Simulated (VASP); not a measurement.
# GaN (Cm) in VASP: notebook, part 2 of 2

VASP 6.6.1. Earlier steps stand in the parts before.

### Step 4. Single point, PBE (atom 1 (Ga) moved by (-0.300, +0.300) A along [1 1 0] and z)

INCAR reads:

```
ALGO = Normal
EDIFF = 1E-6
ENCUT = 520
GGA = PE
ISIF = 2
ISMEAR = 0
LASPH = True
LCHARG = False
LREAL = False
LWAVE = False
NBANDS = 16
NELM = 60
PREC = Accurate
SIGMA = 0.05
```

KPOINTS reads:

```
k-points
0
Gamma
  10 10 10
```

POSCAR reads:

```
GaN
1.0
    0.0000000000      2.2535006075      2.2535006075
    2.2535006075      0.0000000000      2.2535006075
    2.2535006075      2.2535006075      0.0000000000
Ga N
1 1
Direct
    0.0665631061      0.0665631061     -0.1606975535
    0.7500000000      0.7500000000      0.7500000000
```

Potentials or basis: VASP PAW PBE potentials, release 64 (Ga_d, N).

Launch:

```
cat potpaw_PBE.64/Ga_d/POTCAR potpaw_PBE.64/N/POTCAR > POTCAR
mpirun -np 1 vasp_std > vasp.out
```

OUTCAR:

```text
EDIFF = 1E-6
   ENCUT = 520
   GGA = PE
   ISIF = 2
   ISMEAR = 0
   LASPH = True
   LREAL = False
   NELM = 60
   PREC = Accurate

 ion  position               nearest neighbor table
   1  0.067  0.067  0.839-   2 1.82   2 1.82   2 1.93
   2  0.750  0.750  0.750-   1 1.82   1 1.82   1 1.93

  LATTYP: Found a face centered cubic cell.
 ALAT       =     4.5070012150

  Lattice vectors:

 A1 = (   0.0000000000,   2.2535006075,   2.2535006075)
 A2 = (   2.2535006075,   0.0000000000,   2.2535006075)
 A3 = (   2.2535006075,   2.2535006075,   0.0000000000)

Analysis of symmetry for initial positions (statically):
=====================================================================
 Subroutine PRICEL returns:
 Original cell was already a primitive cell.

 Routine SETGRP: Setting up the symmetry group for a
 face centered cubic supercell.

 Subroutine GETGRP returns: Found  2 space group operations
 (whereof  2 operations were pure point group operations)
 out of a pool of 48 trial point group operations.

The static configuration has the point symmetry C_1h.

Analysis of symmetry for dynamics (positions and initial velocities):
=====================================================================
 Subroutine PRICEL returns:
 Original cell was already a primitive cell.

 Routine SETGRP: Setting up the symmetry group for a
 face centered cubic supercell.

 Subroutine GETGRP returns: Found  2 space group operations
 (whereof  2 operations were pure point group operations)
 out of a pool of 48 trial point group operations.

The dynamic configuration has the point symmetry C_1h.

 Subroutine INISYM returns: Found  2 space group operations
 (whereof  2 operations are pure point group operations),
 and found     1 'primitive' translations

[... 109 lines left out ...]
   ISMEAR =     0;   SIGMA  =   0.05  broadening in eV -4-tet -1-fermi 0-gaus
   EFERMI_NEDOS =   21; number of points for ismear=-14 and -15
   IALGO  =     38    algorithm
   IMIX   =      4    mixing-type and parameters
     AMIX     =   0.40;   BMIX     =  1.00
     AMIX_MAG =   1.60;   BMIX_MAG =  1.00
  volume/ion in A,a.u.               =      11.44        77.23
  Fermi-wavevector in a.u.,A,eV,Ry     =   1.511117  2.855596 31.068543  2.283473
  Thomas-Fermi vector in A             =   2.621216
   LORBIT       =      0    0 simple, 1 ext, 2 COOP (PROOUT), +10 PAW based schemes
   GGA     = PE    functional components
   LHFCALC =     F    Hartree Fock is set to
   AEXX    =    0.0000 exact exchange contribution
   IVDW    =     0    specifies the selected vdW correction
   LEPSILON=     F    determine dielectric tensor
   LRPA    =     F    only Hartree local field effects (RPA)
 non-spin polarized calculation
 Gauss-broadening in eV      SIGMA  =   0.05
  energy-cutoff  :      520.00
  volume of cell :       22.89
 maximum number of plane-waves:       636
   NGX = 11   NGY = 11   NGZ = 11

 number of electron      18.0000002 magnetization

 Free energy of the ion-electron system (eV)
  ---------------------------------------------------
  ext. energy  EPLUGINS =         0.00000000
  ---------------------------------------------------
  free energy    TOTEN  =       -11.57943949 eV

  energy without entropy =      -11.57943949  energy(sigma->0) =      -11.57943949

 E-fermi :   5.8701     XC(G=0): -11.6751

 val. band max:        5.6049416186   @ k =   0.0000   0.0000   0.0000
 cond. band min:       7.0448561287   @ k =   0.0000   0.0000   0.0000
 fundamental gap:      1.4399145101
 Fermi energy:         5.8701375972

 k-point     1 :       0.0000    0.0000    0.0000
  band No.  band energies     occupation
      1     -10.9620      2.00000
      2      -8.4036      2.00000
      3      -8.3513      2.00000
      4      -8.0671      2.00000
      5      -8.0475      2.00000
      6      -8.0346      2.00000
[... 433 lines left out ...]
      3      -8.2848      2.00000
      4      -8.0862      2.00000
      5      -8.0535      2.00000
      6      -7.8486      2.00000
[... 8 lines left out ...]
     15      23.5052      0.00000
     16      24.0030      0.00000

 [... further k-points ...]

------------------------ aborting loop because EDIFF is reached ----------------------------------------

  FORCE on cell =-STRESS in cart. coord.  units (eV):
  Direction    XX          YY          ZZ          XY          YZ          ZX
  --------------------------------------------------------------------------------------
  -------------------------------------------------------------------------------------
  Total        2.2029827      2.2029827      1.2623921     -1.4766763      0.2624031      0.2624037
  in kB      154.2121637    154.2121637     88.3693805   -103.3696015     18.3686175     18.3686631
  external PRESSURE =     132.2645693 kB  Pullay stress =       0.0000000 kB

 VOLUME and BASIS-vectors are now :
 -----------------------------------------------------------------------------
  energy-cutoff  :      520.00
  volume of cell :       22.89
      direct lattice vectors                 reciprocal lattice vectors
     0.000000000  2.253500607  2.253500607    -0.221877020  0.221877020  0.221877020
     2.253500607  0.000000000  2.253500607     0.221877020 -0.221877020  0.221877020
     2.253500607  2.253500607  0.000000000     0.221877020  0.221877020 -0.221877020

 POSITION                                       TOTAL-FORCE (eV/Angst)
 -----------------------------------------------------------------------------------
      2.04137      2.04137      0.30000         0.320789      0.320789     -2.001555
      3.38025      3.38025      3.38025        -0.320789     -0.320789      2.001555
 -----------------------------------------------------------------------------------
    total drift:                                0.000097      0.000097     -0.000065

  FREE ENERGIE OF THE ION-ELECTRON SYSTEM (eV)
  ---------------------------------------------------
  free  energy   TOTEN  =       -11.5794394939 eV

  energy  without entropy=      -11.5794394939  energy(sigma->0) =      -11.57943949
```

OSZICAR:

```text
N       E                     dE             d eps       ncg     rms          rms(c)
DAV:   1     0.877560280896E+02    0.87756E+02   -0.81590E+03  9496   0.194E+03
DAV:   2    -0.779744286487E+01   -0.95553E+02   -0.89055E+02 10592   0.332E+02
DAV:   3    -0.137572410286E+02   -0.59598E+01   -0.59370E+01 10512   0.721E+01
DAV:   4    -0.138278716740E+02   -0.70631E-01   -0.70623E-01 11304   0.843E+00
DAV:   5    -0.138289017651E+02   -0.10301E-02   -0.10301E-02 10824   0.912E-01    0.815E+00
DAV:   6    -0.115821492846E+02    0.22468E+01   -0.58415E+00 13768   0.443E+01    0.279E+00
DAV:   7    -0.115912156001E+02   -0.90663E-02   -0.37010E-01  9472   0.689E+00    0.183E+00
DAV:   8    -0.115836256366E+02    0.75900E-02   -0.64359E-02 10360   0.400E+00    0.787E-01
DAV:   9    -0.115792016978E+02    0.44239E-02   -0.17404E-02 13800   0.287E+00    0.201E-01
DAV:  10    -0.115794833851E+02   -0.28169E-03   -0.15671E-03  9808   0.466E-01    0.944E-02
DAV:  11    -0.115794360679E+02    0.47317E-04   -0.17453E-04 13424   0.173E-01    0.993E-03
DAV:  12    -0.115794394679E+02   -0.34000E-05   -0.14223E-05 10616   0.515E-02    0.465E-03
DAV:  13    -0.115794394939E+02   -0.26009E-07   -0.74323E-07  8320   0.145E-02
   1 F= -.11579439E+02 E0= -.11579439E+02  d E =-.207189E-16
```

stdout:

```text
POSCAR found type information on POSCAR GaN
 POSCAR found :  2 types and       2 ions
 scaLAPACK will be used
 LDA part: xc-table for (Slater+PW92), standard interpolation
 POSCAR, INCAR and KPOINTS ok, starting setup
 FFT: planning ... GRIDC
 FFT: planning ... GRID_SOFT
 FFT: planning ... GRID
 WAVECAR not read
 entering main loop
```

Wall time 2 min (1 thread of Intel Xeon 8259CL, shared host); peak memory 0.22 GiB.

Results:

```yaml
Free_energy: -11.5794 eV
Pressure: 13.2 GPa
Largest_force: 2.052 eV/Å
Band_gap_on_the_k_mesh: 1.44 eV, direct
```

Forces in eV/Å, atoms in the order of the input:
```
Ga   0.321  0.321 -2.002
N   -0.321 -0.321  2.002
```

Caveat: the cell differs from its parent crystal (atom 1 (Ga) moved by (-0.300, +0.300) A along [1 1 0] and z); forces of over 1 eV/Å act on the atoms, so gaps and moduli don't describe the material at rest.

### Step 5. Single point, PBE (atom 1 (Ga) moved by (-0.300, -0.150) A along [1 1 0] and z)

INCAR reads:

```
SYSTEM = GaN
PREC = Accurate ; ENCUT = 520
EDIFF = 1E-6 ; ISMEAR = 0
SIGMA = 0.05 ; LREAL = .FALSE.
LASPH = .TRUE. ; NELM = 100
ALGO = Normal ; ISIF = 2
LWAVE = .FALSE. ; LCHARG = .FALSE.
GGA = PE ; NBANDS = 16
```

KPOINTS reads:

```
regular mesh
0
G
  10 10 10
  0 0 0
```

Edit POSCAR of step 4 so:

```diff
@@ -8,3 +8,3 @@
 Direct
-    0.0665631061      0.0665631061     -0.1606975535
+   -0.0332815530     -0.0332815530     -0.0608528943
     0.7500000000      0.7500000000      0.7500000000
```

Launch:

```
cat potpaw_PBE.64/Ga_d/POTCAR potpaw_PBE.64/N/POTCAR > POTCAR
mpirun -np 1 vasp_std > vasp.out
```

Run time: 1.9 min. Hardware: 1 thread of Intel Xeon 8259CL, shared host; peak memory 0.22 GiB.

Results (log left out):

- Free energy: -10.9606 eV
- Pressure: 23.5 GPa
- Largest force: 9.202 eV/Å
- Band gap on the k mesh: 1.44 eV, direct

Forces on the atoms (eV/Å):
```
Ga   5.289  5.289  5.360
N   -5.289 -5.289 -5.360
```

Stress tensor (GPa, compression positive):
```
22.07 25.52 27.18
25.52 22.07 27.18
27.18 27.18 26.46
```

Levels at points of the mesh, in eV from the valence-band top:
```
           k point  band 7  band 8  band 9  band 10  band 11  band 12
(0.00, 0.00, 0.00)   -1.19   -0.02    0.00     1.44     9.79     9.89
(0.50, 0.00, 0.00)   -7.05   -1.92   -0.45     3.98     8.19     8.52
(0.00, 0.00, 0.50)   -6.85   -1.93   -0.49     3.93     8.19     8.49
(0.50, 0.50, 0.50)   -8.25   -1.47   -1.22     4.94     8.38    10.35
(0.50, 0.50, 0.00)   -6.52   -2.92   -2.68     2.71     6.04    11.05
(0.00, 0.50, 0.50)   -6.43   -2.91   -2.82     2.75     6.16    11.04
```

Caveat: the cell differs from its parent crystal (atom 1 (Ga) moved by (-0.300, -0.150) A along [1 1 0] and z); forces of over 1 eV/Å act on the atoms, so gaps and moduli don't describe the material at rest.

### Step 6. Single point, PBE (atom 1 (Ga) moved by (-0.300, +0.150) A along [1 1 0] and z)

INCAR reads:

```
SYSTEM = GaN
PREC = Accurate ; ENCUT = 520
EDIFF = 1E-6 ; ISMEAR = 0
SIGMA = 0.05 ; LREAL = .False.
LASPH = .True. ; NELM = 100
ALGO = Normal ; ISIF = 2
LWAVE = .False. ; LCHARG = .False.
GGA = PE ; NBANDS = 16
```

KPOINTS reads:

```
Automatic mesh
0
Gamma
  10 10 10
  0 0 0
```

Edit POSCAR of step 5 so:

```diff
@@ -8,3 +8,3 @@
 Direct
-   -0.0332815530     -0.0332815530     -0.0608528943
+    0.0332815530      0.0332815530     -0.1274160004
     0.7500000000      0.7500000000      0.7500000000
```

Potentials or basis: VASP PAW PBE potentials, release 64 (Ga_d, N).

Launch:

```
cat potpaw_PBE.64/Ga_d/POTCAR potpaw_PBE.64/N/POTCAR > POTCAR
mpirun -np 1 vasp_std > vasp.out
```

Wall time 1.8 min (1 thread of Intel Xeon 8259CL, shared host); peak memory 0.22 GiB.

The run converged. Its results:

* Free energy: -11.7373 eV
* Pressure: 11.1 GPa
* Largest force: 1.982 eV/Å
* Band gap on the k mesh: 1.42 eV, direct

Forces on the atoms (eV/Å):
```
Ga   1.401  1.401  0.003
N   -1.401 -1.401 -0.003
```

Stress tensor (GPa, compression positive):
```
 9.91 -0.25  7.01
-0.25  9.91  7.01
 7.01  7.01 13.53
```

Levels at points of the mesh, in eV from the valence-band top:
| k point | band 7 | band 8 | band 9 | band 10 | band 11 | band 12 |
| --- | --- | --- | --- | --- | --- | --- |
| (0.00, 0.00, 0.00) | -0.83 | -0.54 | 0.00 | 1.42 | 10.16 | 10.33 |
| (0.50, 0.00, 0.00) | -7.60 | -2.10 | -0.48 | 4.33 | 7.99 | 9.33 |
| (0.00, 0.00, 0.50) | -6.45 | -1.48 | -1.15 | 3.90 | 8.08 | 9.29 |
| (0.50, 0.50, 0.50) | -7.83 | -2.02 | -0.55 | 4.46 | 8.04 | 9.47 |
| (0.50, 0.50, 0.00) | -6.63 | -3.28 | -2.41 | 2.74 | 5.93 | 11.13 |
| (0.00, 0.50, 0.50) | -6.53 | -3.35 | -2.47 | 2.79 | 6.04 | 11.11 |

Caveat: the cell differs from its parent crystal (atom 1 (Ga) moved by (-0.300, +0.150) A along [1 1 0] and z); forces of over 1 eV/Å act on the atoms, so gaps and moduli don't describe the material at rest.

### Step 7. Single point, PBE (atom 1 (Ga) moved by (-0.150, +0.150) A along [1 1 0] and z)

INCAR reads:

```
SYSTEM = GaN
  PREC = Accurate
  ENCUT = 520
  EDIFF = 1E-6
  ISMEAR = 0
  SIGMA = 0.05
  LREAL = .FALSE.
  LASPH = .TRUE.
  NELM = 80
  ALGO = Normal
  ISIF = 2
  LWAVE = .FALSE.
  LCHARG = .TRUE.
  GGA = PE
  LELF = .TRUE.
  LVHAR = .TRUE.
  NBANDS = 16
```

KPOINTS reads:

```
Automatic mesh
0
G
  10 10 10
  0 0 0
```

Edit POSCAR of step 6 so:

```diff
@@ -8,3 +8,3 @@
 Direct
-    0.0332815530      0.0332815530     -0.1274160004
+    0.0332815530      0.0332815530     -0.0803487767
     0.7500000000      0.7500000000      0.7500000000
```

Launch:

```
cat potpaw_PBE.64/Ga_d/POTCAR potpaw_PBE.64/N/POTCAR > POTCAR
mpirun -np 1 vasp_std > vasp.out
```

Wall time 1.7 min (1 thread of Intel Xeon 8259CL, shared host); peak memory 0.22 GiB.

It converged, with:

| Quantity | Value |
| --- | --- |
| Free energy | -11.9452 eV |
| Pressure | 8.1 GPa |
| Largest force | 1.594 eV/Å |
| Band gap on the k mesh | 1.43 eV, direct |

Forces on the atoms (eV/Å):
```
Ga   0.604  0.604 -1.346
N   -0.604 -0.604  1.346
```

Stress tensor (GPa, compression positive):
```
 8.66 -6.69  2.96
-6.69  8.66  2.96
 2.96  2.96  7.07
```

Levels at points of the mesh, in eV from the valence-band top:
| k point | band 5 | band 6 | band 7 | band 8 | band 9 | band 10 | band 11 | band 12 | band 13 | band 14 |
| --- | --- | --- | --- | --- | --- | --- | --- | --- | --- | --- |
| (0.00, 0.00, 0.00) | -13.50 | -13.50 | -0.63 | -0.45 | 0.00 | 1.43 | 10.01 | 10.13 | 10.31 | 17.08 |
| (0.50, 0.00, 0.00) | -13.44 | -12.17 | -7.61 | -1.78 | -0.75 | 4.42 | 8.31 | 9.44 | 11.23 | 15.11 |
| (0.00, 0.00, 0.50) | -13.46 | -12.23 | -6.71 | -1.40 | -1.17 | 4.05 | 8.25 | 9.57 | 9.94 | 15.31 |
| (0.50, 0.50, 0.50) | -13.44 | -12.17 | -7.44 | -1.84 | -0.70 | 4.33 | 8.28 | 9.34 | 11.23 | 15.13 |
| (0.50, 0.50, 0.00) | -13.42 | -11.75 | -6.44 | -3.24 | -2.70 | 2.95 | 6.26 | 11.28 | 13.57 | 13.99 |
| (0.00, 0.50, 0.50) | -13.42 | -11.79 | -6.50 | -3.17 | -2.69 | 2.93 | 6.19 | 11.28 | 13.77 | 13.87 |

Caveat: the cell differs from its parent crystal (atom 1 (Ga) moved by (-0.150, +0.150) A along [1 1 0] and z); forces of over 1 eV/Å act on the atoms, so gaps and moduli don't describe the material at rest.
